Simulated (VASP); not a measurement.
Input of a VASP 6.6.1 run:

POSCAR

```
HgTe
1.0
    4.7785437459      0.0000000000      0.0000000000
   -2.3892718729      4.1383402770      0.0000000000
    0.0000000000      0.0000000000     10.5374307895
Hg Te
3 3
Direct
    0.2947042670      0.2947042670      0.0000000000
    0.0000000000      0.7052957330      0.6666666667
    0.7052957330      0.0000000000      0.3333333333
    0.4980152376      0.4980152376      0.5000000000
    0.0000000000      0.5019847624      0.1666666667
    0.5019847624      0.0000000000      0.8333333333
```

The input INCAR.step1:

```
  PREC = Accurate
  ENCUT = 600
  ISMEAR = 0
  SIGMA = 0.02
  LREAL = F
  LASPH = T
  NELM = 80
  GGA = PE
  ALGO = Normal
  EDIFF = 1E-4
  LWAVE = T
  LCHARG = F
```

INCAR.step2

```
  PREC = Accurate
  ENCUT = 600
  EDIFF = 1E-6
  ISMEAR = 0
  SIGMA = 0.02
  LREAL = F
  LASPH = T
  NELM = 80
  ALGO = Normal
  ISIF = 4
  LWAVE = F
  LCHARG = F
  METAGGA = R2SCAN
  LMIXTAU = T
  IBRION = 2
  NSW = 50
  EDIFFG = -0.01
  ISTART = 1
```

File KPOINTS:

```
Automatic mesh
0
Gamma
  6 6 4
```

Potentials or basis: VASP PAW PBE potentials, release 64 (Hg, Te).

Command:

```bash
$ cat potpaw_PBE.64/Hg/POTCAR potpaw_PBE.64/Te/POTCAR > POTCAR
$ cp INCAR.step1 INCAR
$ mpirun -np 1 vasp_std > vasp.out
$ cp INCAR.step2 INCAR
$ mpirun -np 1 vasp_std > vasp.out
```

(1) Predict the band gap on the k mesh.

Answers

(1) 1.18 eV (least direct gap 1.28 eV).

Caveat: spin-orbit coupling is left out, which moves the levels of the heavy elements.

Cost: the r2SCAN cell relaxation behind this (6 atoms in its input) took 68 min of wall time on one MPI rank of Intel Xeon 6975P-C (Granite Rapids). The host was shared with other jobs, which can slow a run.
